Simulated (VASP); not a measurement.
Here is a VASP 6.6.1 calculation.

INCAR

```
SYSTEM = ZrS2
  PREC = Accurate
  ENCUT = 500
  EDIFF = 1E-6
  ISMEAR = 0
  SIGMA = 0.05
  LREAL = .FALSE.
  LASPH = .TRUE.
  NELM = 120
  ALGO = Normal
  ISIF = 2
  LWAVE = .FALSE.
  LCHARG = .FALSE.
  GGA = PE
  IVDW = 12
  NBANDS = 60
  GGA_COMPAT = .FALSE.
```

File KPOINTS:

```
regular mesh
0
G
  7 5 2
  0 0 0
```

Contents of POSCAR:

```
ZrS2
1.0
    1.8177468622     -3.1484299206      0.0000000000
    0.0000000000      0.0000000000     -5.7220639572
   11.1336995310      5.9033061012     -4.2915479679
Zr S
4 8
Direct
    0.4843750000     -0.0937500000      0.1250000000
   -0.0468750000     -0.2812500000      0.3750000000
    0.4218750000     -0.4687500000      0.6250000000
   -0.1093750000     -0.6562500000      0.8750000000
    0.3802083333      0.0260313549      0.9583333333
   -0.0260416667      0.5885313549      0.2083333333
    0.4427083333      0.4010313549      0.4583333333
   -0.0885416667      0.2135313549      0.7083333333
    0.9947916667      0.2239686451      0.0416666667
    0.4635416667      0.0364686451      0.2916666667
   -0.0677083333     -0.1510313549      0.5416666667
    0.4010416667     -0.3385313549      0.7916666667
```

Potentials or basis: VASP PAW PBE potentials, release 64 (Zr_sv, S).

Run with:

```console
$ cat potpaw_PBE.64/Zr_sv/POTCAR potpaw_PBE.64/S/POTCAR > POTCAR
$ mpirun -np 1 vasp_std > vasp.out
```

Question: Estimate the largest force.

Answer: 7.630 eV/Å.

Question: Predict the pressure.

Answer: 7.5 GPa.

Question: Estimate the dispersion energy per atom.

Answer: -0.361 eV.

Forces on the atoms (eV/Å):
```
Zr   5.269  1.375  0.416
Zr   0.139  0.063 -0.063
Zr  -0.139 -0.063  0.063
Zr  -5.269 -1.375 -0.416
S   -5.724 -3.704  3.425
S   -0.326 -0.231  0.030
S    0.060  0.012  0.014
S    0.044 -0.079  0.238
S    5.724  3.704 -3.425
S   -0.044  0.079 -0.238
S   -0.060 -0.012 -0.014
S    0.326  0.231 -0.030
```

Caveat: the cell differs from its parent crystal (the part above a cut slid along it); the stress differs along the axes, from 3 to 14 GPa; forces of over 1 eV/Å act on the atoms, so gaps and moduli don't describe the material at rest.

Time and hardware: the PBE+D3(BJ) single point behind this (12 atoms in its input) took 21 min of wall time on one MPI rank of Intel Xeon 8259CL. The host was shared with other jobs.
